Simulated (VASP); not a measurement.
# Ga31SiP32 (a cell with a defect) in VASP: single point with LDA

Aim: the single point of Ga31SiP32 (a cell with a defect) with LDA.

Everything below comes from runs of VASP 6.6.1. Logs are shortened: lines on timing, memory, paths and dates and some standing lists are left out, and cuts for length are marked.

### 1 The cell of the first run

The cell holds a defect, 64 atoms: a = 10.877 Å, b = 10.877 Å, c = 10.877 Å, α = 90.00°, β = 90.00°, γ = 90.00°.

### 2 Single point, LDA

Input file INCAR:

```
SYSTEM = Ga31SiP32
PREC = Accurate
ENCUT = 400
EDIFF = 1E-6
ISMEAR = -1
SIGMA = 0.05
LREAL = Auto
LASPH = .TRUE.
NELM = 120
ALGO = Normal
ISIF = 2
LWAVE = .FALSE.
LCHARG = .FALSE.
NBANDS = 322
NELECT = 566.0
ISYM = 0
GGA_COMPAT = .FALSE.
```

Input file KPOINTS:

```
Automatic mesh
0
Gamma
  1 1 1
  0.25 0.25 0.25
```

Input file POSCAR:

```
Ga31SiP32
1.0
   10.8769760000      0.0000000000      0.0000000000
    0.0000000000     10.8769760000      0.0000000000
    0.0000000000      0.0000000000     10.8769760000
Ga Si P
31 1 32
Direct
    0.0000930000      0.9996520000      0.9997220000
    0.0002910000      0.9996230000      0.4995690000
    0.0002920000      0.4994290000      0.9998500000
    0.0000240000      0.4996180000      0.4996330000
    0.4999900000      0.9997020000      0.9998950000
    0.4999820000      0.9997170000      0.4996480000
    0.4999100000      0.4995990000      0.9995100000
    0.2498250000      0.2492640000      0.9994100000
    0.2500020000      0.2495410000      0.4973840000
    0.2498580000      0.7499530000      0.0001870000
    0.2503730000      0.7495110000      0.5023030000
    0.7504950000      0.2494300000      0.0001210000
    0.7501210000      0.2497880000      0.5021350000
    0.7505280000      0.7499940000      0.9996070000
    0.7501290000      0.7497070000      0.4975080000
    0.2497480000      0.9990350000      0.2493190000
    0.2498820000      0.0000380000      0.7502550000
    0.2502260000      0.4971710000      0.2499010000
    0.2501710000      0.5021790000      0.7494820000
    0.7505200000      0.9998660000      0.2495200000
    0.7505310000      0.9995900000      0.7500430000
    0.7498700000      0.5020360000      0.2497540000
    0.7501690000      0.4973860000      0.7498240000
    0.9997140000      0.2491120000      0.2492990000
    0.0005000000      0.2494690000      0.7501950000
    0.0004170000      0.7498730000      0.2495770000
    0.9999650000      0.7500780000      0.7502300000
    0.4978950000      0.2496790000      0.2498450000
    0.5025920000      0.2498140000      0.7495800000
    0.5026370000      0.7493340000      0.2499720000
    0.4978200000      0.7498920000      0.7498620000
    0.5001410000      0.4996030000      0.4999680000
    0.1249800000      0.1243310000      0.1245090000
    0.1258950000      0.1254010000      0.6247330000
    0.1260130000      0.6244190000      0.1256870000
    0.1241280000      0.6246680000      0.6246340000
    0.6250810000      0.1254410000      0.1256160000
    0.6250840000      0.1238350000      0.6245930000
    0.6249760000      0.6244960000      0.1237160000
    0.6213750000      0.6210370000      0.6212010000
    0.3749910000      0.3743840000      0.1239230000
    0.3783980000      0.3779850000      0.6210850000
    0.3752650000      0.8734410000      0.1256140000
    0.3750040000      0.8754080000      0.6248360000
    0.8741150000      0.3746410000      0.1255710000
    0.8757770000      0.3745810000      0.6248220000
    0.8752240000      0.8746150000      0.1246800000
    0.8743150000      0.8738140000      0.6246980000
    0.3747990000      0.1237760000      0.3744010000
    0.3752590000      0.1254630000      0.8737440000
    0.3786040000      0.6208870000      0.3783320000
    0.3749250000      0.6247600000      0.8752500000
    0.8741300000      0.1253310000      0.3747800000
    0.8751640000      0.1246020000      0.8747890000
    0.8755590000      0.6246100000      0.3746030000
    0.8743810000      0.6245240000      0.8739960000
    0.1241550000      0.3743100000      0.3744980000
    0.1260730000      0.3746950000      0.8737230000
    0.1259810000      0.8734300000      0.3748020000
    0.1250850000      0.8746760000      0.8748860000
    0.6215080000      0.3781140000      0.3782770000
    0.6251600000      0.3745500000      0.8753480000
    0.6251040000      0.8752480000      0.3746960000
    0.6251660000      0.8739020000      0.8739490000
```

Potentials or basis: VASP PAW LDA potentials, release 64 (Ga_d, Si, P).

Started as:

```bash
$ cat potpaw_LDA.64/Ga_d/POTCAR potpaw_LDA.64/Si/POTCAR potpaw_LDA.64/P/POTCAR > POTCAR
$ mpirun -np 1 vasp_std > vasp.out
```

OUTCAR:

```text
SYSTEM = Ga31SiP32
   PREC = Accurate
   ENCUT = 400
   EDIFF = 1E-6
   ISMEAR = -1
   LREAL = Auto
   LASPH = .TRUE.
   NELM = 120
   ISIF = 2
   NELECT = 566.0
   ISYM = 0

 ion  position               nearest neighbor table
   1  0.000  1.000  1.000-  33 2.35  60 2.35  54 2.35  47 2.35
   2  0.000  1.000  0.500-  34 2.36  59 2.37  53 2.37  48 2.37
   3  0.000  0.499  1.000-  35 2.36  58 2.37  45 2.37  56 2.37
   4  0.000  0.500  0.500-  36 2.35  46 2.35  55 2.35  57 2.35
   5  0.500  1.000  1.000-  37 2.36  50 2.37  43 2.37  64 2.37
   6  0.500  1.000  0.500-  38 2.35  44 2.35  49 2.35  63 2.35
[... 56 lines left out ...]
  63  0.625  0.875  0.375-  30 2.34  15 2.34   6 2.35  20 2.36
  64  0.625  0.874  0.874-  14 2.35  21 2.35  31 2.36   5 2.37

IMPORTANT INFORMATION: All symmetrisations will be switched off!
NOSYMM: (Re-)initialisation of all symmetry stuff for point group C_1.

----------------------------------------------------------------------------------------

                                     Primitive cell

  volume of cell :    1286.8399

  direct lattice vectors                    reciprocal lattice vectors
    10.876976000  0.000000000  0.000000000     0.091937318  0.000000000  0.000000000
     0.000000000 10.876976000  0.000000000     0.000000000  0.091937318  0.000000000
     0.000000000  0.000000000 10.876976000     0.000000000  0.000000000  0.091937318

  length of vectors
    10.876976000 10.876976000 10.876976000     0.091937318  0.091937318  0.091937318

  position of ions in fractional coordinates (direct lattice)
     0.000093000  0.999652000  0.999722000
     0.000291000  0.999623000  0.499569000
     0.000292000  0.499429000  0.999850000
     0.000024000  0.499618000  0.499633000
     0.499990000  0.999702000  0.999895000
     0.499982000  0.999717000  0.499648000
[... 56 lines left out ...]
     0.625104000  0.875248000  0.374696000
     0.625166000  0.873902000  0.873949000

  ion indices of the primitive-cell ions
   primitive index   ion index
                 1           1
                 2           2
                 3           3
                 4           4
                 5           5
                 6           6
[... 56 lines left out ...]
                63          63
                64          64

----------------------------------------------------------------------------------------

 KPOINTS: Automatic mesh

Automatic generation of k-mesh.
 Grid dimensions read from file:
 generate k-points for:    1    1    1

 Generating k-lattice:

  Cartesian coordinates                     Fractional coordinates (reciprocal lattice)
     0.091937318  0.000000000  0.000000000     1.000000000  0.000000000  0.000000000
     0.000000000  0.091937318  0.000000000     0.000000000  1.000000000  0.000000000
     0.000000000  0.000000000  0.091937318     0.000000000  0.000000000  1.000000000

  Length of vectors
     0.091937318  0.091937318  0.091937318

  Shift w.r.t. Gamma in fractional coordinates (k-lattice)
     0.250000000  0.250000000  0.250000000

 Subroutine IBZKPT returns following result:
 ===========================================

 Found      4 irreducible k-points:

 Following reciprocal coordinates:
            Coordinates               Weight
  0.250000  0.250000  0.250000      2.000000
 -0.250000  0.250000  0.250000      2.000000
 -0.250000 -0.250000  0.250000      2.000000
  0.250000 -0.250000  0.250000      2.000000
   k-points           NKPTS =      4   k-points in BZ     NKDIM =      4   number of bands    NBANDS=    322
   number of dos      NEDOS =    301   number of ions     NIONS =     64
   total plane-waves  NPLWV = 373248
   dimension x,y,z NGX =    72 NGY =   72 NGZ =   72
   dimension x,y,z NGXF=   144 NGYF=  144 NGZF=  144
   ions per type =              31   1  32
   NGX,Y,Z   is equivalent  to a cutoff of  11.00, 11.00, 11.00 a.u.
   NGXF,Y,Z  is equivalent  to a cutoff of  22.01, 22.01, 22.01 a.u.
 SYSTEM =  Ga31SiP32
   PREC   = accura    normal or accurate (medium, high low for compatibility)
   ISTART =      0    job   : 0-new  1-cont  2-samecut
   ICHARG =      2    charge: 1-file 2-atom 10-const
   ISPIN  =      1    spin polarized calculation?
   LNONCOLLINEAR =      F non collinear calculations
   LSORBIT =      F    spin-orbit coupling
   LASPH  =      T    aspherical Exc in radial PAW
   ENCUT  =  400.0 eV  29.40 Ry    5.42 a.u.  17.74 17.74 17.74*2*pi/ulx,y,z
   NELM   =    120;   NELMIN=  2; NELMDL= -5     # of ELM steps
   EDIFF  = 0.1E-05   stopping-criterion for ELM
   LREAL  =      T    real-space projection
   EDIFFG = 0.1E-04   stopping-criterion for IOM
   NSW    =      0    number of steps for IOM
   IBRION =     -1    ionic relax: 0-MD 1-quasi-New 2-CG
   NFREE  =      0    steps in history (QN), initial steepest desc. (CG)
   ISIF   =      2    stress and relaxation
   ISYM   =      0    0-nonsym 1-usesym 2-fastsym
   POTIM  = 0.5000    time-step for ionic-motion
   TEBEG  =    0.0;   TEEND  =   0.0 temperature during run
   PSTRESS=    0.0 pullay stress
   NELECT =     566.0000    total number of electrons
   NUPDOWN=      -1.0000    fix difference up-down
   EMIN   =  10.00;   EMAX   =-10.00  energy-range for DOS
   EFERMI =   0.00;   METHOD = LEGACY
   ISMEAR =    -1;   SIGMA  =   0.05  broadening in eV -4-tet -1-fermi 0-gaus
   EFERMI_NEDOS =   21; number of points for ismear=-14 and -15
   IALGO  =     38    algorithm
   IMIX   =      4    mixing-type and parameters
     AMIX     =   0.40;   BMIX     =  1.00
     AMIX_MAG =   1.60;   BMIX_MAG =  1.00
  volume/ion in A,a.u.               =      20.11       135.69
  Fermi-wavevector in a.u.,A,eV,Ry     =   1.245008  2.352724 21.089641  1.550045
  Thomas-Fermi vector in A             =   2.379249
   LORBIT       =      0    0 simple, 1 ext, 2 COOP (PROOUT), +10 PAW based schemes
   GGA     = CA    functional components
   LHFCALC =     F    Hartree Fock is set to
   AEXX    =    0.0000 exact exchange contribution
   IVDW    =     0    specifies the selected vdW correction
   LEPSILON=     F    determine dielectric tensor
   LRPA    =     F    only Hartree local field effects (RPA)
 non-spin polarized calculation
  energy-cutoff  :      400.00
  volume of cell :     1286.84
 maximum number of plane-waves:     23336
 NGX is ok and might be reduce to    70
   NGX = 35   NGY = 35   NGZ = 35

 number of electron     565.9999495 magnetization

 Free energy of the ion-electron system (eV)
  ---------------------------------------------------
  ext. energy  EPLUGINS =         0.00000000
  ---------------------------------------------------
  free energy    TOTEN  =      -341.24438084 eV

  energy without entropy =     -341.24438074  energy(sigma->0) =     -341.24438079

 E-fermi :   5.2395     XC(G=0): -10.1644

 val. band max:        4.3360378121   @ k =   0.2500  -0.2500   0.2500
 cond. band min:       6.1161808221   @ k =   0.2500  -0.2500   0.2500
 fundamental gap:      1.7801430100
 Fermi energy:         5.2394548632

 k-point     1 :       0.2500    0.2500    0.2500
  band No.  band energies     occupation
      1     -10.2367      2.00000
      2     -10.2295      2.00000
      3     -10.2295      2.00000
      4     -10.2275      2.00000
      5     -10.2203      2.00000
      6     -10.2202      2.00000
[... 287 lines left out ...]
    294       6.9939      0.00000
    295       7.1378      0.00000

 k-point     2 :      -0.2500    0.2500    0.2500
  band No.  band energies     occupation
      1     -10.2367      2.00000
      2     -10.2297      2.00000
      3     -10.2296      2.00000
      4     -10.2275      2.00000
      5     -10.2204      2.00000
      6     -10.2199      2.00000
[... 287 lines left out ...]
    294       6.9960      0.00000
    295       7.1345      0.00000

 k-point     3 :      -0.2500   -0.2500    0.2500
  band No.  band energies     occupation
      1     -10.2367      2.00000
      2     -10.2297      2.00000
      3     -10.2296      2.00000
      4     -10.2275      2.00000
      5     -10.2204      2.00000
      6     -10.2199      2.00000
[... 287 lines left out ...]
    294       6.9964      0.00000
    295       7.1351      0.00000

 k-point     4 :       0.2500   -0.2500    0.2500
  band No.  band energies     occupation
      1     -10.2367      2.00000
      2     -10.2296      2.00000
      3     -10.2295      2.00000
      4     -10.2276      2.00000
      5     -10.2205      2.00000
      6     -10.2199      2.00000
[... 287 lines left out ...]
    294       6.9961      0.00000
    295       7.1347      0.00000
 [bands above 295 left out]

------------------------ aborting loop because EDIFF is reached ----------------------------------------

  FORCE on cell =-STRESS in cart. coord.  units (eV):
  Direction    XX          YY          ZZ          XY          YZ          ZX
  --------------------------------------------------------------------------------------
  -------------------------------------------------------------------------------------
  Total      -29.9539382    -29.9576618    -29.9570144      0.2383867      0.2245289      0.2550123
  in kB      -37.2940888    -37.2987248    -37.2979188      0.2968028      0.2795493      0.3175025
  external PRESSURE =     -37.2969108 kB  Pullay stress =       0.0000000 kB

 VOLUME and BASIS-vectors are now :
 -----------------------------------------------------------------------------
  energy-cutoff  :      400.00
  volume of cell :     1286.84
      direct lattice vectors                 reciprocal lattice vectors
    10.876976000  0.000000000  0.000000000     0.091937318  0.000000000  0.000000000
     0.000000000 10.876976000  0.000000000     0.000000000  0.091937318  0.000000000
     0.000000000  0.000000000 10.876976000     0.000000000  0.000000000  0.091937318

 POSITION                                       TOTAL-FORCE (eV/Angst)
 -----------------------------------------------------------------------------------
      0.00101     10.87319     10.87395        -0.009798     -0.013179     -0.009567
      0.00317     10.87288      5.43380        -0.011375     -0.011656      0.007143
      0.00318      5.43228     10.87534        -0.009119      0.004298     -0.008514
      0.00026      5.43433      5.43450        -0.008781     -0.013010     -0.011819
      5.43838     10.87373     10.87583         0.007975     -0.012289     -0.010508
      5.43829     10.87390      5.43466        -0.007429     -0.010937     -0.011674
[... 56 lines left out ...]
      6.79924      9.52005      4.07556         0.011042      0.010266      0.002391
      6.79992      9.50541      9.50592         0.009502      0.005844      0.006183
 -----------------------------------------------------------------------------------
    total drift:                                0.007189     -0.029619     -0.020176

  FREE ENERGIE OF THE ION-ELECTRON SYSTEM (eV)
  ---------------------------------------------------
  free  energy   TOTEN  =      -341.2443808368 eV

  energy  without entropy=     -341.2443807357  energy(sigma->0) =     -341.24438079
```

It took 55 min on 1 thread of Intel Xeon 8259CL, shared host; peak memory 1 GiB.

Results:

| Quantity | Value |
| --- | --- |
| Free energy | -341.2444 eV |
| Largest force | 0.054 eV/Å |

Forces on the atoms (eV/Å):
```
Ga  -0.010 -0.013 -0.010
Ga  -0.011 -0.012  0.007
Ga  -0.009  0.004 -0.009
Ga  -0.009 -0.013 -0.012
Ga   0.008 -0.012 -0.011
Ga  -0.007 -0.011 -0.012
Ga  -0.007 -0.013 -0.005
Ga  -0.008 -0.012 -0.011
Ga  -0.010 -0.011 -0.024
Ga  -0.013 -0.016 -0.012
Ga  -0.023 -0.002 -0.003
Ga  -0.016 -0.017 -0.014
Ga  -0.002 -0.019  0.003
Ga  -0.008 -0.011 -0.018
Ga  -0.007 -0.008 -0.011
Ga  -0.008 -0.006 -0.008
Ga  -0.014 -0.013 -0.017
Ga  -0.015 -0.022 -0.014
Ga  -0.018 -0.003  0.002
Ga  -0.016 -0.011 -0.015
Ga  -0.011 -0.019 -0.009
Ga   0.001  0.000 -0.016
Ga  -0.005 -0.009 -0.006
Ga  -0.008 -0.008 -0.007
Ga  -0.011 -0.016 -0.017
Ga  -0.008 -0.016 -0.018
Ga  -0.017 -0.012 -0.012
Ga  -0.027 -0.014 -0.014
Ga  -0.003 -0.021 -0.002
Ga  -0.003  0.001 -0.020
Ga  -0.011 -0.010 -0.006
Si  -0.019 -0.018 -0.024
P    0.008  0.011  0.009
P    0.005  0.007  0.011
P    0.003  0.014  0.005
P    0.020  0.011  0.014
P    0.012  0.005  0.007
P    0.012  0.017  0.015
P    0.014  0.016  0.021
P    0.034  0.029  0.030
P    0.008  0.013  0.013
P    0.011  0.007  0.017
P    0.002  0.018  0.014
P    0.005  0.008  0.010
P    0.014  0.004  0.015
P    0.009  0.002  0.009
P    0.011  0.012  0.009
P    0.006  0.006  0.012
P    0.011  0.013  0.014
P    0.001  0.017  0.017
P    0.004  0.017  0.002
P    0.004  0.010  0.011
P    0.015  0.019  0.004
P    0.011  0.009  0.012
P    0.013  0.012  0.006
P    0.002  0.014  0.004
P    0.016  0.014  0.012
P    0.012  0.003  0.015
P    0.015  0.020  0.004
P    0.006  0.012  0.010
P    0.013  0.002  0.003
P    0.010  0.003  0.011
P    0.011  0.010  0.002
P    0.010  0.006  0.006
```

Caveat: the cell carries a net charge on a neutralising background, which shifts energy and pressure; the cell is charged against a uniform background, so pressure and absolute levels hang on convention.
